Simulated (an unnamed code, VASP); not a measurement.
## Two plane-wave programs on Cs2TaGa

```
CELL_PARAMETERS angstrom
6.06646 0.00000 0.00000
-3.03323 5.25371 0.00000
0.00000 0.00000 4.75815
ATOMIC_POSITIONS crystal
Cs 0.33333 0.66667 0.00000
Cs 0.66667 0.33333 0.00000
Ta 0.00000 0.00000 0.50000
Ga 0.00000 0.00000 0.00000
```

Alike in both runs: task relaxation of cell and atoms; functional PBE; k mesh 3 × 3 × 4; occupations gaussian, width 0.1 eV; no spin polarisation.

|  | VASP | unnamed code |
| --- | --- | --- |
| version | VASP 6.6.1 | unnamed code |
| potentials or method | VASP PAW PBE potentials, release 64 (Cs_sv, Ta_sv_GW, Ga_d), cutoff 500 eV | scalar-relativistic, plane waves, PAW |
| valence electrons in the cell | 44 | 44 |

The unnamed code gave:

```
gap on the k mesh at the Fermi level, each at its own relaxed structure (eV)  : none
relaxed volume (Å³/atom)                                                      : 50.30
relaxed length of the cell vector where the two differ most in proportion (Å) : 6.785
```

Problem. Estimate VASP's values.

Solution. gap on the k mesh at the Fermi level, each at its own relaxed structure (eV): none; relaxed volume (Å³/atom): 50.98; relaxed length of the cell vector where the two differ most in proportion (Å): 6.831.

A gap of «none» marks a metal or a gap that the smearing closes.

The k mesh is coarse, so the values compare programs but aren't converged. Spin-orbit coupling is off throughout. Noted on VASP's run: the volume moved by over 15 %.

Time and hardware:

|  | VASP | unnamed code |
| --- | --- | --- |
| wall time | not given | 16 s |
| run on | 1 core | 1 thread |
| processor | AMD EPYC 9R45 (Zen 5) | Arm Neoverse V2 |
| launch command | `mpirun -np 1 vasp_std > vasp.out` | `dft run input.yaml --threads 1 --pin off --max-ram 2048MiB --backend cpu --events-out ev --progress --plain --runs-dir out` |

Each time is that of a single run on a shared host, so it is rough. The unnamed code's time covers its whole relaxation, of 5 steps. The unnamed code was a development build. These times show the scale of the cost.
